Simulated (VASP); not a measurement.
# Ru (P6_3/mmc) in VASP: notebook

The runs below take Ru through single point, with RPBE.

All numbers are computed with VASP 6.6.1; they aren't measurements. Logs are shortened: lines on timing, memory, paths and dates and some standing lists are left out, and cuts for length are marked.

**1. The cell of the first run**

It takes space group P6_3/mmc (No. 194, hexagonal). The conventional cell has a = 2.723 Å, b = 2.723 Å, c = 8.743 Å, α = 90.00°, β = 90.00°, γ = 120.00°. Within 3.6 Å of Ru (site symmetry -3m) lie 12 Ru at 2.69 to 2.72 Å. Ru (site symmetry -6m2) has 12 Ru at 2.69 to 2.72 Å within 3.6 Å.

**2. Single point, RPBE (14.04 Å³/atom)**

INCAR

```
PREC = Accurate ; ENCUT = 520
EDIFF = 1E-7 ; ISMEAR = -1
SIGMA = 0.1 ; LREAL = F
LASPH = T ; NELM = 60
ALGO = Normal ; ISIF = 2
LWAVE = F ; LCHARG = F
GGA = RP ; NBANDS = 36
```

KPOINTS

```
Automatic mesh
0
Gamma
  15 15 4
```

POSCAR

```
Ru
1.0
    2.7234223836      0.0000000000      0.0000000000
   -1.3617111918      2.3585529694      0.0000000000
    0.0000000000      0.0000000000      8.7429667378
Ru
4
Direct
    0.0000000000      0.0000000000      1.0000000000
    0.0000000000      0.0000000000      0.5000000000
    0.3333333333      0.6666666667      0.2500000000
    0.6666666667      0.3333333333      0.7500000000
```

Potentials or basis: VASP PAW PBE potentials, release 64 (Ru_pv).

On the command line:

```sh
> cat potpaw_PBE.64/Ru_pv/POTCAR > POTCAR
> mpirun -np 1 vasp_std > vasp.out
```

OUTCAR:

```text
PREC = Accurate
   ENCUT = 520
   EDIFF = 1E-7
   ISMEAR = -1
   LREAL = F
   LASPH = T
   NELM = 60
   ISIF = 2
   GGA = RP

 ion  position               nearest neighbor table
   1  0.000  0.000  0.000-   3 2.69   4 2.69   3 2.69   4 2.69   4 2.69   3 2.69
   2  0.000  0.000  0.500-   3 2.69   4 2.69   3 2.69   4 2.69   4 2.69   3 2.69
   3  0.333  0.667  0.250-   1 2.69   2 2.69   1 2.69   2 2.69   1 2.69   2 2.69
   4  0.667  0.333  0.750-   1 2.69   2 2.69   1 2.69   2 2.69   1 2.69   2 2.69

  LATTYP: Found a hexagonal cell.
 ALAT       =     2.7234223836
 C/A-ratio  =     3.2102867298

  Lattice vectors:

 A1 = (   2.7234223836,   0.0000000000,   0.0000000000)
 A2 = (  -1.3617111918,   2.3585529694,   0.0000000000)
 A3 = (   0.0000000000,   0.0000000000,   8.7429667378)

Analysis of symmetry for initial positions (statically):
=====================================================================
 Subroutine PRICEL returns:
 Original cell was already a primitive cell.

 Routine SETGRP: Setting up the symmetry group for a
 hexagonal supercell.

 Subroutine GETGRP returns: Found 24 space group operations
 (whereof 12 operations were pure point group operations)
 out of a pool of 24 trial point group operations.

The static configuration has the point symmetry D_3d.
 The point group associated with its full space group is D_6h.

Analysis of symmetry for dynamics (positions and initial velocities):
=====================================================================
 Subroutine PRICEL returns:
 Original cell was already a primitive cell.

 Routine SETGRP: Setting up the symmetry group for a
 hexagonal supercell.

 Subroutine GETGRP returns: Found 24 space group operations
 (whereof 12 operations were pure point group operations)
 out of a pool of 24 trial point group operations.

The dynamic configuration has the point symmetry D_3d.
 The point group associated with its full space group is D_6h.

 Subroutine INISYM returns: Found 24 space group operations
 (whereof 12 operations are pure point group operations),
 and found     1 'primitive' translations

----------------------------------------------------------------------------------------

                                     Primitive cell

  volume of cell :      56.1590

  direct lattice vectors                    reciprocal lattice vectors
     2.723422384  0.000000000  0.000000000     0.367185056  0.211994391  0.000000000
    -1.361711192  2.358552969  0.000000000     0.000000000  0.423988782  0.000000000
     0.000000000  0.000000000  8.742966738     0.000000000  0.000000000  0.114377651

  length of vectors
     2.723422384  2.723422384  8.742966738     0.423988782  0.423988782  0.114377651

  position of ions in fractional coordinates (direct lattice)
     0.000000000  0.000000000  0.000000000
     0.000000000  0.000000000  0.500000000
     0.333333333  0.666666667  0.250000000
     0.666666667  0.333333333  0.750000000

  ion indices of the primitive-cell ions
   primitive index   ion index
                 1           1
                 2           2
                 3           3
                 4           4

----------------------------------------------------------------------------------------

 KPOINTS: Automatic mesh

Automatic generation of k-mesh.
 Grid dimensions read from file:
 generate k-points for:   15   15    4

 Generating k-lattice:

  Cartesian coordinates                     Fractional coordinates (reciprocal lattice)
     0.024479004  0.014132959  0.000000000     0.066666667 -0.000000000  0.000000000
     0.000000000  0.028265919  0.000000000     0.000000000  0.066666667  0.000000000
     0.000000000  0.000000000  0.028594413     0.000000000  0.000000000  0.250000000

  Length of vectors
     0.028265919  0.028265919  0.028594413

  Shift w.r.t. Gamma in fractional coordinates (k-lattice)
     0.000000000  0.000000000  0.000000000

 Subroutine IBZKPT returns following result:
 ===========================================

 Found     81 irreducible k-points:

 Following reciprocal coordinates:
            Coordinates               Weight
  0.000000  0.000000  0.000000      1.000000
  0.066667 -0.000000  0.000000      6.000000
  0.133333 -0.000000  0.000000      6.000000
  0.200000  0.000000  0.000000      6.000000
  0.266667 -0.000000  0.000000      6.000000
  0.333333 -0.000000  0.000000      6.000000
[... 16 lines left out ...]
  0.333333  0.200000  0.000000     12.000000
  0.400000  0.200000  0.000000      6.000000
 [... further k-points ...]
   k-points           NKPTS =     81   k-points in BZ     NKDIM =     81   number of bands    NBANDS=     36
   number of dos      NEDOS =    301   number of ions     NIONS =      4
   total plane-waves  NPLWV =  28000
   dimension x,y,z NGX =    20 NGY =   20 NGZ =   70
   dimension x,y,z NGXF=    40 NGYF=   40 NGZF=  140
   ions per type =               4
   NGX,Y,Z   is equivalent  to a cutoff of  12.21, 12.21, 13.31 a.u.
   NGXF,Y,Z  is equivalent  to a cutoff of  24.42, 24.42, 26.62 a.u.
 SYSTEM =  unknown system
   PREC   = accura    normal or accurate (medium, high low for compatibility)
   ISTART =      0    job   : 0-new  1-cont  2-samecut
   ICHARG =      2    charge: 1-file 2-atom 10-const
   ISPIN  =      1    spin polarized calculation?
   LNONCOLLINEAR =      F non collinear calculations
   LSORBIT =      F    spin-orbit coupling
   LASPH  =      T    aspherical Exc in radial PAW
   ENCUT  =  520.0 eV  38.22 Ry    6.18 a.u.   5.06  5.06 16.26*2*pi/ulx,y,z
   NELM   =     60;   NELMIN=  2; NELMDL= -5     # of ELM steps
   EDIFF  = 0.1E-06   stopping-criterion for ELM
   LREAL  =      F    real-space projection
   EDIFFG = 0.1E-05   stopping-criterion for IOM
   NSW    =      0    number of steps for IOM
   IBRION =     -1    ionic relax: 0-MD 1-quasi-New 2-CG
   NFREE  =      0    steps in history (QN), initial steepest desc. (CG)
   ISIF   =      2    stress and relaxation
   ISYM   =      2    0-nonsym 1-usesym 2-fastsym
   POTIM  = 0.5000    time-step for ionic-motion
   TEBEG  =    0.0;   TEEND  =   0.0 temperature during run
   PSTRESS=    0.0 pullay stress
   NELECT =      56.0000    total number of electrons
   NUPDOWN=      -1.0000    fix difference up-down
   EMIN   =  10.00;   EMAX   =-10.00  energy-range for DOS
   EFERMI =   0.00;   METHOD = LEGACY
   ISMEAR =    -1;   SIGMA  =   0.10  broadening in eV -4-tet -1-fermi 0-gaus
   EFERMI_NEDOS =   21; number of points for ismear=-14 and -15
   IALGO  =     38    algorithm
   IMIX   =      4    mixing-type and parameters
     AMIX     =   0.40;   BMIX     =  1.00
     AMIX_MAG =   1.60;   BMIX_MAG =  1.00
  volume/ion in A,a.u.               =      14.04        94.74
  Fermi-wavevector in a.u.,A,eV,Ry     =   1.635552  3.090745 36.395997  2.675030
  Thomas-Fermi vector in A             =   2.727006
   LORBIT       =      0    0 simple, 1 ext, 2 COOP (PROOUT), +10 PAW based schemes
   GGA     = RP    functional components
   LHFCALC =     F    Hartree Fock is set to
   AEXX    =    0.0000 exact exchange contribution
   IVDW    =     0    specifies the selected vdW correction
   LEPSILON=     F    determine dielectric tensor
   LRPA    =     F    only Hartree local field effects (RPA)
 non-spin polarized calculation
  energy-cutoff  :      520.00
  volume of cell :       56.16
 maximum number of plane-waves:      1545
   NGX = 11   NGY = 11   NGZ = 33

 number of electron      55.9999988 magnetization

 Free energy of the ion-electron system (eV)
  ---------------------------------------------------
  ext. energy  EPLUGINS =         0.00000000
  ---------------------------------------------------
  free energy    TOTEN  =       -34.11575530 eV

  energy without entropy =      -33.97023122  energy(sigma->0) =      -34.04299326

 E-fermi :  12.2988     XC(G=0): -13.8349

 val. band max:       12.2948250982   @ k =   0.3333   0.2000   0.5000
 cond. band min:      12.3074730109   @ k =   0.4000   0.0667   0.2500
 fundamental gap:      0.0126479127
 Fermi energy:        12.2988279006

 k-point     1 :       0.0000    0.0000    0.0000
  band No.  band energies     occupation
      1     -31.1726      2.00000
      2     -30.7150      2.00000
      3     -30.6613      2.00000
      4     -30.3487      2.00000
      5     -30.3487      2.00000
      6     -30.2891      2.00000
[... 28 lines left out ...]
     35      13.7547      0.00000
     36      13.7547      0.00000

 k-point     2 :       0.0667   -0.0000    0.0000
  band No.  band energies     occupation
      1     -31.1591      2.00000
      2     -30.7191      2.00000
      3     -30.6672      2.00000
      4     -30.3786      2.00000
      5     -30.3586      2.00000
      6     -30.3092      2.00000
[... 28 lines left out ...]
     35      13.7765      0.00000
     36      15.0216      0.00000

 k-point     3 :       0.1333   -0.0000    0.0000
  band No.  band energies     occupation
      1     -31.1200      2.00000
      2     -30.7366      2.00000
      3     -30.6912      2.00000
      4     -30.4612      2.00000
      5     -30.3859      2.00000
      6     -30.3587      2.00000
[... 28 lines left out ...]
     35      13.8380      0.00000
     36      16.5539      0.00000
[... 742 lines left out ...]
 k-point    23 :       0.3333    0.2000    0.0000
  band No.  band energies     occupation
      1     -31.0357      2.00000
      2     -31.0155      2.00000
      3     -30.8953      2.00000
      4     -30.8577      2.00000
      5     -30.7465      2.00000
      6     -30.6836      2.00000
[... 28 lines left out ...]
     35      18.0141      0.00000
     36      20.2393      0.00000

 k-point    24 :       0.4000    0.2000    0.0000
  band No.  band energies     occupation
      1     -31.0507      2.00000
      2     -31.0273      2.00000
      3     -30.8947      2.00000
      4     -30.8828      2.00000
      5     -30.7189      2.00000
      6     -30.6875      2.00000
[... 28 lines left out ...]
     35      18.7008      0.00000
     36      19.1667      0.00000

 [... further k-points ...]

------------------------ aborting loop because EDIFF is reached ----------------------------------------

  FORCE on cell =-STRESS in cart. coord.  units (eV):
  Direction    XX          YY          ZZ          XY          YZ          ZX
  --------------------------------------------------------------------------------------
  -------------------------------------------------------------------------------------
  Total       -0.2124508     -0.2124508      0.1678251      0.0000000      0.0000000      0.0000000
  in kB       -6.0610716     -6.0610716      4.7879326      0.0000000      0.0000000      0.0000000
  external PRESSURE =      -2.4447369 kB  Pullay stress =       0.0000000 kB

 VOLUME and BASIS-vectors are now :
 -----------------------------------------------------------------------------
  energy-cutoff  :      520.00
  volume of cell :       56.16
      direct lattice vectors                 reciprocal lattice vectors
     2.723422384  0.000000000  0.000000000     0.367185056  0.211994391  0.000000000
    -1.361711192  2.358552969  0.000000000     0.000000000  0.423988782  0.000000000
     0.000000000  0.000000000  8.742966738     0.000000000  0.000000000  0.114377651

 POSITION                                       TOTAL-FORCE (eV/Angst)
 -----------------------------------------------------------------------------------
      0.00000      0.00000      0.00000        -0.000000      0.000000      0.000000
      0.00000      0.00000      4.37148        -0.000000      0.000000      0.000000
     -0.00000      1.57237      2.18574         0.000000      0.000000     -0.000000
      1.36171      0.78618      6.55723         0.000000      0.000000      0.000000
 -----------------------------------------------------------------------------------
    total drift:                                0.000000     -0.000000      0.000000

  FREE ENERGIE OF THE ION-ELECTRON SYSTEM (eV)
  ---------------------------------------------------
  free  energy   TOTEN  =       -34.1157552969 eV

  energy  without entropy=      -33.9702312229  energy(sigma->0) =      -34.04299326
```

It took 2.2 min on 1 thread of Intel Xeon Platinum 8259CL at 2.50GHz (Skylake/Cascade Lake), shared host; peak memory 0.25 GiB.

What came out:

```
Free energy            : -34.1158 eV
Pressure               : -0.2 GPa
Band gap on the k mesh : zero (bands 28 and 29 overlap by 2.65 eV)
```

Caveat: the PAW data sets were made with another functional, which shifts forces and pressure a little.

**3. Single point, RPBE (14.60 Å³/atom)**

This run uses another cell than the first one, of 14.60 Å³/atom.

INCAR

```
ALGO     = Normal         # electronic algorithm
EDIFF    = 1E-6           # SCF threshold, eV
ENCUT    = 520            # plane-wave cutoff, eV
GGA      = RP             # functional
ISIF     = 2              # what is computed and relaxed
ISMEAR   = -1             # smearing method
LASPH    = True           # aspherical terms in the spheres
LCHARG   = False          # write CHGCAR
LREAL    = False          # projectors in reciprocal space
LWAVE    = False          # write WAVECAR
NBANDS   = 36             # bands
NELM     = 80             # most SCF steps
PREC     = Accurate       # precision mode
SIGMA    = 0.1            # smearing width, eV
```

KPOINTS

```
k-points
0
Gamma
  15 15 4
```

POSCAR

```
Ru
1.0
    2.7592609985      0.0000000000      0.0000000000
   -1.3796304992      2.3895901204      0.0000000000
    0.0000000000      0.0000000000      8.8580189677
Ru
4
Direct
    0.0000000000      0.0000000000      1.0000000000
    0.0000000000      0.0000000000      0.5000000000
    0.3333333333      0.6666666667      0.2500000000
    0.6666666667      0.3333333333      0.7500000000
```

Potentials or basis: VASP PAW PBE potentials, release 64 (Ru_pv).

On the command line:

```sh
> cat potpaw_PBE.64/Ru_pv/POTCAR > POTCAR
> mpirun -np 1 vasp_std > vasp.out
```

Wall time 2.2 min (1 thread of Intel Xeon Platinum 8259CL at 2.50GHz (Skylake/Cascade Lake), shared host); peak memory 0.26 GiB.

It converged, with:

| Property | Result |
| --- | --- |
| Free energy | -34.0389 eV |
| Pressure | -10.6 GPa |
| Band gap on the k mesh | zero (bands 28 and 29 overlap by 2.48 eV) |

Stress tensor (GPa, compression positive):
```
-10.75   0.00   0.00
  0.00 -10.75   0.00
  0.00   0.00 -10.16
```

Levels at points of the mesh, in eV from the Fermi level:
```
           k point  band 25  band 26  band 27  band 28  band 29  band 30  band 31  band 32
(0.00, 0.00, 0.00)    -2.00    -1.91    -1.91    -0.74    -0.74    -0.09    -0.09     0.50
(0.00, 0.00, 0.50)    -2.17    -2.17    -0.61    -0.61    -0.37    -0.37    -0.37    -0.37
```

Caveat: the cell stands under tension; the PAW data sets were made with another functional, which shifts forces and pressure a little.
